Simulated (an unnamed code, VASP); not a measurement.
Mg3Se4: VASP beside the unnamed code

```
CELL_PARAMETERS angstrom
6.58820 0.00000 0.00000
-3.29410 5.70555 0.00000
0.00000 0.00000 4.96680
ATOMIC_POSITIONS crystal
Mg 0.50000 0.00000 0.50000
Mg 0.00000 0.50000 0.50000
Mg 0.50000 0.50000 0.50000
Se 0.33333 0.66667 0.50000
Se 0.66667 0.33333 0.50000
Se 0.33333 0.66667 0.00000
Se 0.66667 0.33333 0.00000
```

Alike in both runs: task relaxation of cell and atoms; functional PBE; k mesh 3 × 3 × 3; occupations gaussian, width 0.2 eV; no spin polarisation.

|  | VASP | unnamed code |
| --- | --- | --- |
| version | VASP 6.6.1 | unnamed code |
| potentials or method | VASP PAW PBE potentials, release 64 (Mg, Se), cutoff 600 eV | scalar-relativistic, plane waves, PAW |
| valence electrons in the cell | 30 | 94 |

|  | VASP | unnamed code | unnamed code less VASP |
| --- | --- | --- | --- |
| gap on the k mesh at the Fermi level, each at its own relaxed structure (eV) | none | none | - |
| relaxed volume (Å³/atom) | 51.65 | 51.79 | +0.138 |
| relaxed cell length with the largest relative difference (Å) | 5.191 | 5.204 | +0.0130 |

A gap of «none» marks a metal or a gap that the smearing closes. VASP's potentials hold 30 valence electrons a cell and the unnamed code's 94, so a difference there can come from the potentials and not from the codes.

The k mesh is coarse, so the values compare programs but aren't converged. Noted on VASP's run: the volume moved by over 15 %.

How long it took:

|  | VASP | unnamed code |
| --- | --- | --- |
| wall time | not given | 89 s |
| run on | 1 core | 1 thread |
| processor | AMD EPYC 7R43 (Zen 3) | Arm Neoverse V2 |
| launch command | `mpirun -np 1 vasp_std > vasp.out` | `dft run input.yaml --threads 1 --pin off --max-ram 2560MiB --backend cpu --events-out ev --progress --plain --runs-dir out` |

Each time is that of a single run on a shared host, so it is rough. The unnamed code's time covers its whole relaxation, of 14 steps. The unnamed code was a development build.
